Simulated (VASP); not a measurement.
# AlRu (Cm) in VASP: single point with PBEsol

Aim: the single point of AlRu with PBEsol.

Everything below comes from runs of VASP 6.6.1. Logs are shortened: lines on timing, memory, paths and dates and some standing lists are left out, and cuts for length are marked.

## (1) The cell of the first run

Symmetry: Cm, No. 8, monoclinic system. Conventional cell: a = 4.209 Å, b = 4.209 Å, c = 8.957 Å, α = 90.00°, β = 94.49°, γ = 90.00°. Al (site symmetry m) has 8 Ru at 2.58 Å and 6 Al at 2.98 to 3.06 Å within 3.4 Å. Al (site symmetry m) has 8 Ru at 2.58 Å and 6 Al at 2.98 Å within 3.4 Å. Al (site symmetry m) has 7 Ru at 2.05 to 2.67 Å within 2.7 Å. Ru (site symmetry m) has 7 Al at 2.05 to 2.67 Å within 2.7 Å. Within 3.4 Å of Ru (site symmetry m) lie 8 Al at 2.58 Å and 6 Ru at 2.98 Å. Within 3.4 Å of Ru (site symmetry m) lie 8 Al at 2.58 Å and 6 Ru at 2.98 to 3.06 Å.

## (2) Single point, PBEsol (the part above a cut slid along it)

File INCAR:

```
  PREC = Accurate
  ENCUT = 520
  EDIFF = 1E-6
  ISMEAR = 0
  SIGMA = 0.15
  LREAL = F
  LASPH = T
  NELM = 100
  ALGO = Fast
  ISIF = 2
  LWAVE = F
  LCHARG = F
  GGA = PS
  NBANDS = 34
  KPAR = 4
```

File KPOINTS:

```
regular mesh
0
Gamma
  20 20 7
```

File POSCAR:

```
AlRu
1.0
    0.0000000000     -2.9764078218      0.0000000000
    0.0000000000      0.0000000000     -2.9764078218
    8.9292234653     -0.4960679703     -0.4960679703
Al Ru
3 3
Direct
   -0.0416638889     -0.0416638889      0.2499833333
   -0.0972194444     -0.0972194444      0.5833166667
   -0.1527750000     -0.1527750000      0.9166500000
    0.4861138889      0.4861138889      0.0833166667
    0.4305583333      0.4305583333      0.4166500000
    0.3750027778      0.3750027778      0.7499833333
```

Potentials or basis: VASP PAW PBE potentials, release 64 (Al, Ru_pv).

Run with:

```console
$ cat potpaw_PBE.64/Al/POTCAR potpaw_PBE.64/Ru_pv/POTCAR > POTCAR
$ mpirun -np 4 vasp_std > vasp.out
```

OUTCAR:

```text
PREC = Accurate
   ENCUT = 520
   EDIFF = 1E-6
   ISMEAR = 0
   LREAL = F
   LASPH = T
   NELM = 100
   ISIF = 2
   GGA = PS

 ion  position               nearest neighbor table
   1  0.958  0.958  0.250-   4 2.58   4 2.58   4 2.58   4 2.58   5 2.58   5 2.58   5 2.58   5 2.58
                             2 2.98   3 3.06
   2  0.903  0.903  0.583-   6 2.58   6 2.58   6 2.58   6 2.58   5 2.58   5 2.58   5 2.58   5 2.58
                             3 2.98   1 2.98
   3  0.847  0.847  0.917-   4 2.05   6 2.58   6 2.58   6 2.58   6 2.58   4 2.67   4 2.67   2 2.98
                             1 3.06   4 3.18
   4  0.486  0.486  0.083-   3 2.05   1 2.58   1 2.58   1 2.58   1 2.58   3 2.67   3 2.67   5 2.98
                             6 3.06   3 3.18
   5  0.431  0.431  0.417-   2 2.58   1 2.58   1 2.58   1 2.58   2 2.58   2 2.58   1 2.58   2 2.58
                             4 2.98   6 2.98
   6  0.375  0.375  0.750-   2 2.58   2 2.58   2 2.58   2 2.58   3 2.58   3 2.58   3 2.58   3 2.58
                             5 2.98   4 3.06

  LATTYP: Found a base centered monoclinic cell.
 ALAT       =     4.2092763087
 B/A-ratio  =     1.0000000000
 C/A-ratio  =     2.1278575558
 COS(beta)  =    -0.0783260450

  Lattice vectors:

 A1 = (   0.0000000000,   2.9764078218,   0.0000000000)
 A2 = (   0.0000000000,   0.0000000000,   2.9764078218)
 A3 = (   8.9292234653,  -0.4960679703,  -0.4960679703)

Analysis of symmetry for initial positions (statically):
=====================================================================
 Subroutine PRICEL returns:
 Original cell was already a primitive cell.

 Routine SETGRP: Setting up the symmetry group for a
 base centered monoclinic supercell.

 Subroutine GETGRP returns: Found  2 space group operations
 (whereof  2 operations were pure point group operations)
 out of a pool of  4 trial point group operations.

The static configuration has the point symmetry C_1h.

Analysis of symmetry for dynamics (positions and initial velocities):
=====================================================================
 Subroutine PRICEL returns:
 Original cell was already a primitive cell.

 Routine SETGRP: Setting up the symmetry group for a
 base centered monoclinic supercell.

 Subroutine GETGRP returns: Found  2 space group operations
 (whereof  2 operations were pure point group operations)
 out of a pool of  4 trial point group operations.

The dynamic configuration has the point symmetry C_1h.

 Subroutine INISYM returns: Found  2 space group operations
 (whereof  2 operations are pure point group operations),
 and found     1 'primitive' translations

----------------------------------------------------------------------------------------

                                     Primitive cell

  volume of cell :      79.1040

  direct lattice vectors                    reciprocal lattice vectors
     0.000000000 -2.976407822  0.000000000    -0.018665304 -0.335975464  0.000000000
     0.000000000  0.000000000 -2.976407822    -0.018665304  0.000000000 -0.335975464
     8.929223465 -0.496067970 -0.496067970     0.111991821  0.000000000  0.000000000

  length of vectors
     2.976407822  2.976407822  8.956740398     0.336493546  0.336493546  0.111991821

  position of ions in fractional coordinates (direct lattice)
     0.958336111  0.958336111  0.249983333
     0.902780556  0.902780556  0.583316667
     0.847225000  0.847225000  0.916650000
     0.486113889  0.486113889  0.083316667
     0.430558333  0.430558333  0.416650000
     0.375002778  0.375002778  0.749983333

  ion indices of the primitive-cell ions
   primitive index   ion index
                 1           1
                 2           2
                 3           3
                 4           4
                 5           5
                 6           6

----------------------------------------------------------------------------------------

 KPOINTS: regular mesh

Automatic generation of k-mesh.
 Grid dimensions read from file:
 generate k-points for:   20   20    7

 Generating k-lattice:

  Cartesian coordinates                     Fractional coordinates (reciprocal lattice)
    -0.000933265 -0.016798773  0.000000000     0.050000000  0.000000000  0.000000000
    -0.000933265  0.000000000 -0.016798773     0.000000000  0.050000000  0.000000000
     0.015998832  0.000000000  0.000000000     0.000000000  0.000000000  0.142857143

  Length of vectors
     0.016824677  0.016824677  0.015998832

  Shift w.r.t. Gamma in fractional coordinates (k-lattice)
     0.000000000  0.000000000  0.000000000

 Subroutine IBZKPT returns following result:
 ===========================================

 Found    741 irreducible k-points:

 Following reciprocal coordinates:
            Coordinates               Weight
  0.000000  0.000000  0.000000      1.000000
  0.050000  0.000000  0.000000      4.000000
  0.100000  0.000000  0.000000      4.000000
  0.150000  0.000000  0.000000      4.000000
  0.200000  0.000000  0.000000      4.000000
  0.250000  0.000000  0.000000      4.000000
[... 16 lines left out ...]
 -0.400000  0.050000  0.000000      4.000000
 -0.350000  0.050000  0.000000      4.000000
 [... further k-points ...]
   k-points           NKPTS =    741   k-points in BZ     NKDIM =    741   number of bands    NBANDS=     34
   number of dos      NEDOS =    301   number of ions     NIONS =      6
   total plane-waves  NPLWV =  40320
   dimension x,y,z NGX =    24 NGY =   24 NGZ =   70
   dimension x,y,z NGXF=    48 NGYF=   48 NGZF=  140
   ions per type =               3   3
   NGX,Y,Z   is equivalent  to a cutoff of  13.41, 13.41, 12.99 a.u.
   NGXF,Y,Z  is equivalent  to a cutoff of  26.81, 26.81, 25.99 a.u.
 SYSTEM =  unknown system
   PREC   = accura    normal or accurate (medium, high low for compatibility)
   ISTART =      0    job   : 0-new  1-cont  2-samecut
   ICHARG =      2    charge: 1-file 2-atom 10-const
   ISPIN  =      1    spin polarized calculation?
   LNONCOLLINEAR =      F non collinear calculations
   LSORBIT =      F    spin-orbit coupling
   LASPH  =      T    aspherical Exc in radial PAW
   ENCUT  =  520.0 eV  38.22 Ry    6.18 a.u.   5.53  5.53 16.65*2*pi/ulx,y,z
   NELM   =    100;   NELMIN=  2; NELMDL= -5     # of ELM steps
   EDIFF  = 0.1E-05   stopping-criterion for ELM
   LREAL  =      F    real-space projection
   EDIFFG = 0.1E-04   stopping-criterion for IOM
   NSW    =      0    number of steps for IOM
   IBRION =     -1    ionic relax: 0-MD 1-quasi-New 2-CG
   NFREE  =      0    steps in history (QN), initial steepest desc. (CG)
   ISIF   =      2    stress and relaxation
   ISYM   =      2    0-nonsym 1-usesym 2-fastsym
   POTIM  = 0.5000    time-step for ionic-motion
   TEBEG  =    0.0;   TEEND  =   0.0 temperature during run
   PSTRESS=    0.0 pullay stress
   NELECT =      51.0000    total number of electrons
   NUPDOWN=      -1.0000    fix difference up-down
   EMIN   =  10.00;   EMAX   =-10.00  energy-range for DOS
   EFERMI =   0.00;   METHOD = LEGACY
   ISMEAR =     0;   SIGMA  =   0.15  broadening in eV -4-tet -1-fermi 0-gaus
   EFERMI_NEDOS =   21; number of points for ismear=-14 and -15
   IALGO  =     68    algorithm
   IMIX   =      4    mixing-type and parameters
     AMIX     =   0.40;   BMIX     =  1.00
     AMIX_MAG =   1.60;   BMIX_MAG =  1.00
  volume/ion in A,a.u.               =      13.18        88.97
  Fermi-wavevector in a.u.,A,eV,Ry     =   1.414269  2.672581 27.213787  2.000157
  Thomas-Fermi vector in A             =   2.535829
   LORBIT       =      0    0 simple, 1 ext, 2 COOP (PROOUT), +10 PAW based schemes
   GGA     = PS    functional components
   LHFCALC =     F    Hartree Fock is set to
   AEXX    =    0.0000 exact exchange contribution
   IVDW    =     0    specifies the selected vdW correction
   LEPSILON=     F    determine dielectric tensor
   LRPA    =     F    only Hartree local field effects (RPA)
 non-spin polarized calculation
 RMM-DIIS sequential band-by-band and
 Gauss-broadening in eV      SIGMA  =   0.15
  energy-cutoff  :      520.00
  volume of cell :       79.10
 maximum number of plane-waves:      2156
 NGX is ok and might be reduce to    24

 number of electron      51.0000003 magnetization

 Free energy of the ion-electron system (eV)
  ---------------------------------------------------
  ext. energy  EPLUGINS =         0.00000000
  ---------------------------------------------------
  free energy    TOTEN  =       -45.13090158 eV

  energy without entropy =      -45.07464684  energy(sigma->0) =      -45.10277421

 E-fermi :  10.7722     XC(G=0): -12.7445

 val. band max:       10.7709282755   @ k =   0.3000   0.0500   0.2857
 cond. band min:      10.7742785563   @ k =  -0.4500   0.3500   0.4286
 fundamental gap:      0.0033502808
 Fermi energy:        10.7722009888

 k-point     1 :       0.0000    0.0000    0.0000
  band No.  band energies     occupation
      1     -31.1178      2.00000
      2     -31.0834      2.00000
      3     -30.9664      2.00000
      4     -30.9291      2.00000
      5     -30.9289      2.00000
      6     -30.9078      2.00000
[... 26 lines left out ...]
     33      18.6559      0.00000
     34      18.8758      0.00000

 k-point     2 :       0.0500    0.0000    0.0000
  band No.  band energies     occupation
      1     -31.1175      2.00000
      2     -31.0829      2.00000
      3     -30.9668      2.00000
      4     -30.9343      2.00000
      5     -30.9285      2.00000
      6     -30.9126      2.00000
[... 26 lines left out ...]
     33      18.4721      0.00000
     34      18.8610      0.00000

 k-point     3 :       0.1000    0.0000    0.0000
  band No.  band energies     occupation
      1     -31.1167      2.00000
      2     -31.0815      2.00000
      3     -30.9687      2.00000
      4     -30.9493      2.00000
      5     -30.9282      2.00000
      6     -30.9270      2.00000
[... 26 lines left out ...]
     33      17.9977      0.00000
     34      18.6897      0.00000

 k-point     4 :       0.1500    0.0000    0.0000
  band No.  band energies     occupation
      1     -31.1158      2.00000
      2     -31.0796      2.00000
      3     -30.9788      2.00000
      4     -30.9671      2.00000
      5     -30.9511      2.00000
      6     -30.9253      2.00000
[... 26 lines left out ...]
     33      17.9270      0.00000
     34      18.3498      0.00000

 k-point     5 :       0.2000    0.0000    0.0000
  band No.  band energies     occupation
      1     -31.1155      2.00000
      2     -31.0775      2.00000
      3     -31.0068      2.00000
      4     -30.9854      2.00000
      5     -30.9708      2.00000
      6     -30.9229      2.00000
[... 621 lines left out ...]
 k-point    22 :      -0.4500    0.0500    0.0000
  band No.  band energies     occupation
      1     -31.1508      2.00000
      2     -31.1399      2.00000
      3     -31.1183      2.00000
      4     -31.0663      2.00000
      5     -31.0117      2.00000
      6     -30.9190      2.00000
[... 26 lines left out ...]
     33      17.7527      0.00000
     34      18.2599      0.00000

 k-point    23 :      -0.4000    0.0500    0.0000
  band No.  band energies     occupation
      1     -31.1403      2.00000
      2     -31.1277      2.00000
      3     -31.1038      2.00000
      4     -31.0665      2.00000
      5     -31.0085      2.00000
      6     -30.9199      2.00000
[... 26 lines left out ...]
     33      18.0686      0.00000
     34      18.6199      0.00000

 k-point    24 :      -0.3500    0.0500    0.0000
  band No.  band energies     occupation
      1     -31.1294      2.00000
      2     -31.1062      2.00000
      3     -31.0819      2.00000
      4     -31.0655      2.00000
      5     -31.0021      2.00000
      6     -30.9213      2.00000
[... 26 lines left out ...]
     33      18.5133      0.00000
     34      18.9610      0.00000

 [... further k-points ...]

------------------------ aborting loop because EDIFF is reached ----------------------------------------

  FORCE on cell =-STRESS in cart. coord.  units (eV):
  Direction    XX          YY          ZZ          XY          YZ          ZX
  --------------------------------------------------------------------------------------
  -------------------------------------------------------------------------------------
  Total        5.8819601      2.3575353      2.3575353      5.4209201      3.0822684      5.4209203
  in kB      119.1335526     47.7496530     47.7496530    109.7956224     62.4284391    109.7956256
  external PRESSURE =      71.5442862 kB  Pullay stress =       0.0000000 kB

 VOLUME and BASIS-vectors are now :
 -----------------------------------------------------------------------------
  energy-cutoff  :      520.00
  volume of cell :       79.10
      direct lattice vectors                 reciprocal lattice vectors
     0.000000000 -2.976407822  0.000000000    -0.018665304 -0.335975464  0.000000000
     0.000000000  0.000000000 -2.976407822    -0.018665304  0.000000000 -0.335975464
     8.929223465 -0.496067970 -0.496067970     0.111991821  0.000000000  0.000000000

 POSITION                                       TOTAL-FORCE (eV/Angst)
 -----------------------------------------------------------------------------------
      2.23216     -2.97641     -2.97641         0.003442      0.053348      0.053348
      5.20856     -2.97641     -2.97641         0.013270      0.003137      0.003137
      8.18497     -2.97641     -2.97641        -4.119043     -3.373947     -3.373947
      0.74395     -1.48820     -1.48820         4.051028      3.509473      3.509473
      3.72036     -1.48820     -1.48820         0.029933     -0.030762     -0.030762
      6.69677     -1.48820     -1.48820         0.021371     -0.161249     -0.161249
 -----------------------------------------------------------------------------------
    total drift:                               -0.000230     -0.000011     -0.000011

  FREE ENERGIE OF THE ION-ELECTRON SYSTEM (eV)
  ---------------------------------------------------
  free  energy   TOTEN  =       -45.1309015804 eV

  energy  without entropy=      -45.0746468396  energy(sigma->0) =      -45.10277421
```

Wall time 14 min (4 MPI ranks of Oxide Virtual Turin-like, shared host); peak memory 1.4 GiB.

Results:

```yaml
Free_energy: -45.1309 eV
Pressure: 7.2 GPa
Largest_force: 6.407 eV/Å
Band_gap_on_the_k_mesh: zero (an odd number of electrons rules out a gap without spin polarisation)
```

Forces in eV/Å, atoms in the order of the input:
```
Al   0.003  0.053  0.053
Al   0.013  0.003  0.003
Al  -4.119 -3.374 -3.374
Ru   4.051  3.509  3.509
Ru   0.030 -0.031 -0.031
Ru   0.021 -0.161 -0.161
```

Levels at points of the mesh, in eV from the Fermi level:
| k point | band 23 | band 24 | band 25 | band 26 | band 27 | band 28 | band 29 | band 30 |
| --- | --- | --- | --- | --- | --- | --- | --- | --- |
| (0.00, 0.00, 0.00) | -0.13 | 0.05 | 0.26 | 0.38 | 0.47 | 2.37 | 2.65 | 6.19 |
| (0.50, 0.00, 0.00) | -1.29 | -0.89 | -0.74 | -0.54 | 0.27 | 1.87 | 2.09 | 2.43 |
| (0.50, 0.50, 0.00) | -0.04 | 1.57 | 1.61 | 1.66 | 2.07 | 2.96 | 3.02 | 3.08 |

Caveat: the cell differs from its parent crystal (the part above a cut slid along it); the stress differs along the axes, from 5 to 12 GPa; the PAW data sets were made with another functional, which shifts forces and pressure a little.
